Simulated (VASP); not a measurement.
# N2 in VASP: single point with PBEsol

Aim: the single point of N2 with PBEsol.

Program: VASP 6.6.1. These are calculated values, not measurements. Logs are shortened: lines on timing, memory, paths and dates and some standing lists are left out, and cuts for length are marked.

**1. The cell of the first run**

The cell holds a molecule in a box, 2 atoms: a = 12.000 Å, b = 12.200 Å, c = 12.400 Å, α = 90.00°, β = 90.00°, γ = 90.00°.

**2. Single point, PBEsol**

The input, POSCAR:

```
N
1.0
   12.0000000000      0.0000000000      0.0000000000
    0.0000000000     12.2000000000      0.0000000000
    0.0000000000      0.0000000000     12.4000000000
N
2
Direct
    0.5000000000      0.5000000000      0.4556546383
    0.5000000000      0.5000000000      0.5443453617
```

The input, INCAR.step1:

```
PREC     = Accurate       # precision mode
ENCUT    = 520            # plane-wave cutoff, eV
EDIFF    = 1E-6           # SCF threshold, eV
ISMEAR   = 0              # smearing method
SIGMA    = 0.01           # smearing width, eV
LREAL    = False          # projectors in reciprocal space
LASPH    = True           # aspherical terms in the spheres
NELM     = 120            # most SCF steps
ALGO     = Normal         # electronic algorithm
ISIF     = 2              # what is computed and relaxed
LWAVE    = False          # write WAVECAR
LCHARG   = True           # write CHGCAR
GGA      = PS             # functional
NBANDS   = 12             # bands
GGA_COMPAT= False        
NEDOS    = 2001           # points of the DOS
LORBIT   = 11             # projections on sites
NELMDL   = -8
```

The input, INCAR.step2:

```
PREC     = Accurate       # precision mode
ENCUT    = 520            # plane-wave cutoff, eV
EDIFF    = 1E-6           # SCF threshold, eV
ISMEAR   = 0              # smearing method
SIGMA    = 0.01           # smearing width, eV
LREAL    = False          # projectors in reciprocal space
LASPH    = True           # aspherical terms in the spheres
NELM     = 120            # most SCF steps
ALGO     = Normal         # electronic algorithm
ISIF     = 2              # what is computed and relaxed
LWAVE    = False          # write WAVECAR
LCHARG   = False          # write CHGCAR
GGA      = PS             # functional
LORBIT   = 10             # projections on sites
NBANDS   = 12             # bands
NEDOS    = 1001           # points of the DOS
ICHARG   = 11             # starting density
GGA_COMPAT= False        
NELMDL   = -8
```

The input, KPOINTS:

```
regular mesh
0
Gamma
  1 1 1
```

Potentials or basis: VASP PAW PBE potentials, release 64 (N).

Command:

```
$ cat potpaw_PBE.64/N/POTCAR > POTCAR
$ cp INCAR.step1 INCAR
$ mpirun -np 1 vasp_std > vasp.out
$ cp INCAR.step2 INCAR
$ mpirun -np 1 vasp_std > vasp.out
```

OUTCAR:

```text
PREC = Accurate
   ENCUT = 520
   EDIFF = 1E-6
   ISMEAR = 0
   LREAL = False
   LASPH = True
   NELM = 120
   ISIF = 2
   GGA = PS
   LORBIT = 10
   ICHARG = 11
   NELMDL = -8

 ion  position               nearest neighbor table
   1  0.500  0.500  0.456-   2 1.10
   2  0.500  0.500  0.544-   1 1.10

  LATTYP: Found a simple orthorhombic cell.
 ALAT       =    12.0000000000
 B/A-ratio  =     1.0166666667
 C/A-ratio  =     1.0333333333

  Lattice vectors:

 A1 = (  12.0000000000,   0.0000000000,   0.0000000000)
 A2 = (   0.0000000000,  12.2000000000,   0.0000000000)
 A3 = (   0.0000000000,   0.0000000000,  12.4000000000)

Analysis of symmetry for initial positions (statically):
=====================================================================
 Subroutine PRICEL returns:
 Original cell was already a primitive cell.

 Routine SETGRP: Setting up the symmetry group for a
 simple orthorhombic supercell.

 Subroutine GETGRP returns: Found  8 space group operations
 (whereof  8 operations were pure point group operations)
 out of a pool of  8 trial point group operations.

The static configuration has the point symmetry D_2h.

Analysis of symmetry for dynamics (positions and initial velocities):
=====================================================================
 Subroutine PRICEL returns:
 Original cell was already a primitive cell.

 Routine SETGRP: Setting up the symmetry group for a
 simple orthorhombic supercell.

 Subroutine GETGRP returns: Found  8 space group operations
 (whereof  8 operations were pure point group operations)
 out of a pool of  8 trial point group operations.

The dynamic configuration has the point symmetry D_2h.

 Subroutine INISYM returns: Found  8 space group operations
 (whereof  8 operations are pure point group operations),
 and found     1 'primitive' translations

----------------------------------------------------------------------------------------

                                     Primitive cell

  volume of cell :    1815.3600

  direct lattice vectors                    reciprocal lattice vectors
    12.000000000  0.000000000  0.000000000     0.083333333  0.000000000  0.000000000
     0.000000000 12.200000000  0.000000000     0.000000000  0.081967213  0.000000000
     0.000000000  0.000000000 12.400000000     0.000000000  0.000000000  0.080645161

  length of vectors
    12.000000000 12.200000000 12.400000000     0.083333333  0.081967213  0.080645161

  position of ions in fractional coordinates (direct lattice)
     0.500000000  0.500000000  0.455654638
     0.500000000  0.500000000  0.544345362

  ion indices of the primitive-cell ions
   primitive index   ion index
                 1           1
                 2           2

----------------------------------------------------------------------------------------

 KPOINTS: regular mesh

Automatic generation of k-mesh.
 Grid dimensions read from file:
 generate k-points for:    1    1    1

 Generating k-lattice:

  Cartesian coordinates                     Fractional coordinates (reciprocal lattice)
     0.083333333  0.000000000  0.000000000     1.000000000  0.000000000  0.000000000
     0.000000000  0.081967213  0.000000000     0.000000000  1.000000000  0.000000000
     0.000000000  0.000000000  0.080645161     0.000000000  0.000000000  1.000000000

  Length of vectors
     0.083333333  0.081967213  0.080645161

  Shift w.r.t. Gamma in fractional coordinates (k-lattice)
     0.000000000  0.000000000  0.000000000

 Subroutine IBZKPT returns following result:
 ===========================================

 Found      1 irreducible k-points:

 Following reciprocal coordinates:
            Coordinates               Weight
  0.000000  0.000000  0.000000      1.000000
   k-points           NKPTS =      1   k-points in BZ     NKDIM =      1   number of bands    NBANDS=     12
   number of dos      NEDOS =   1001   number of ions     NIONS =      2
   total plane-waves  NPLWV = 829440
   dimension x,y,z NGX =    90 NGY =   96 NGZ =   96
   dimension x,y,z NGXF=   180 NGYF=  192 NGZF=  192
   ions per type =               2
   NGX,Y,Z   is equivalent  to a cutoff of  12.47, 13.08, 12.87 a.u.
   NGXF,Y,Z  is equivalent  to a cutoff of  24.94, 26.16, 25.74 a.u.
 SYSTEM =  unknown system
   PREC   = accura    normal or accurate (medium, high low for compatibility)
   ISTART =      0    job   : 0-new  1-cont  2-samecut
   ICHARG =     11    charge: 1-file 2-atom 10-const
   ISPIN  =      1    spin polarized calculation?
   LNONCOLLINEAR =      F non collinear calculations
   LSORBIT =      F    spin-orbit coupling
   LASPH  =      T    aspherical Exc in radial PAW
   ENCUT  =  520.0 eV  38.22 Ry    6.18 a.u.  22.31 22.68 23.06*2*pi/ulx,y,z
   NELM   =    120;   NELMIN=  2; NELMDL= -8     # of ELM steps
   EDIFF  = 0.1E-05   stopping-criterion for ELM
   LREAL  =      F    real-space projection
   EDIFFG = 0.1E-04   stopping-criterion for IOM
   NSW    =      0    number of steps for IOM
   IBRION =     -1    ionic relax: 0-MD 1-quasi-New 2-CG
   NFREE  =      0    steps in history (QN), initial steepest desc. (CG)
   ISIF   =      2    stress and relaxation
   ISYM   =      2    0-nonsym 1-usesym 2-fastsym
   POTIM  = 0.5000    time-step for ionic-motion
   TEBEG  =    0.0;   TEEND  =   0.0 temperature during run
   PSTRESS=    0.0 pullay stress
   NELECT =      10.0000    total number of electrons
   NUPDOWN=      -1.0000    fix difference up-down
   EMIN   =  10.00;   EMAX   =-10.00  energy-range for DOS
   EFERMI =   0.00;   METHOD = LEGACY
   ISMEAR =     0;   SIGMA  =   0.01  broadening in eV -4-tet -1-fermi 0-gaus
   EFERMI_NEDOS =   21; number of points for ismear=-14 and -15
   IALGO  =     38    algorithm
   IMIX   =      4    mixing-type and parameters
     AMIX     =   0.40;   BMIX     =  1.00
     AMIX_MAG =   1.60;   BMIX_MAG =  1.00
  volume/ion in A,a.u.               =     907.68      6125.33
  Fermi-wavevector in a.u.,A,eV,Ry     =   0.289126  0.546369  1.137364  0.083594
  Thomas-Fermi vector in A             =   1.146562
   LORBIT       =     10    0 simple, 1 ext, 2 COOP (PROOUT), +10 PAW based schemes
   GGA     = PS    functional components
   LHFCALC =     F    Hartree Fock is set to
   AEXX    =    0.0000 exact exchange contribution
   IVDW    =     0    specifies the selected vdW correction
   LEPSILON=     F    determine dielectric tensor
   LRPA    =     F    only Hartree local field effects (RPA)
 non-spin polarized calculation
 Gauss-broadening in eV      SIGMA  =   0.01
  energy-cutoff  :      520.00
  volume of cell :     1815.36
 maximum number of plane-waves:     48907
 NGX is ok and might be reduce to    90

 number of electron      10.0000000 magnetization

 Free energy of the ion-electron system (eV)
  ---------------------------------------------------
  ext. energy  EPLUGINS =         0.00000000
  ---------------------------------------------------
  free energy    TOTEN  =       -17.05031154 eV

  energy without entropy =      -17.05031154  energy(sigma->0) =      -17.05031154

 E-fermi : -10.0276     XC(G=0):  -0.3357

 val. band max:      -10.0853679096   @ k =   0.0000   0.0000   0.0000
 cond. band min:      -1.8953969951   @ k =   0.0000   0.0000   0.0000
 fundamental gap:      8.1899709145
 Fermi energy:       -10.0276026787

 k-point     1 :       0.0000    0.0000    0.0000
  band No.  band energies     occupation
      1     -28.2729      2.00000
      2     -13.2871      2.00000
      3     -11.5946      2.00000
      4     -11.5945      2.00000
      5     -10.0854      2.00000
      6      -1.8954      0.00000
      7      -1.8954      0.00000
      8      -0.1265      0.00000
      9       0.7983      0.00000
     10       0.8090      0.00000
     11       0.8090      0.00000
     12       0.8369      0.00000

------------------------ aborting loop because EDIFF is reached ----------------------------------------

  FORCE on cell =-STRESS in cart. coord.  units (eV):
  Direction    XX          YY          ZZ          XY          YZ          ZX
  --------------------------------------------------------------------------------------
  -------------------------------------------------------------------------------------
  Total       -0.0575572     -0.0564895      2.0032548      0.0000000      0.0000000      0.0000000
  in kB       -0.0507981     -0.0498557      1.7680071      0.0000000      0.0000000      0.0000000
  external PRESSURE =       0.5557844 kB  Pullay stress =       0.0000000 kB

 VOLUME and BASIS-vectors are now :
 -----------------------------------------------------------------------------
  energy-cutoff  :      520.00
  volume of cell :     1815.36
      direct lattice vectors                 reciprocal lattice vectors
    12.000000000  0.000000000  0.000000000     0.083333333  0.000000000  0.000000000
     0.000000000 12.200000000  0.000000000     0.000000000  0.081967213  0.000000000
     0.000000000  0.000000000 12.400000000     0.000000000  0.000000000  0.080645161

 POSITION                                       TOTAL-FORCE (eV/Angst)
 -----------------------------------------------------------------------------------
      6.00000      6.10000      5.65012         0.000000      0.000000     -1.901287
      6.00000      6.10000      6.74988         0.000000      0.000000      1.901287
 -----------------------------------------------------------------------------------
    total drift:                                0.000000      0.000000     -0.000000

  FREE ENERGIE OF THE ION-ELECTRON SYSTEM (eV)
  ---------------------------------------------------
  free  energy   TOTEN  =       -17.0503115418 eV

  energy  without entropy=      -17.0503115418  energy(sigma->0) =      -17.05031154

 total charge

# of ion       s       p       d       tot
------------------------------------------
    1        1.371   2.495   0.000   3.866
    2        1.371   2.495   0.000   3.866
--------------------------------------------------
tot          2.743   4.989   0.000   7.732
```

It took 3.5 min on 1 thread of Intel Xeon 8481C, shared host; peak memory 1.3 GiB.

What came out:

* Valence electrons inside the program's atomic spheres: N 3.87

Caveat: the standard files for N, O and F lose accuracy on very short bonds; the PAW data sets were made with another functional, which shifts forces and pressure a little.
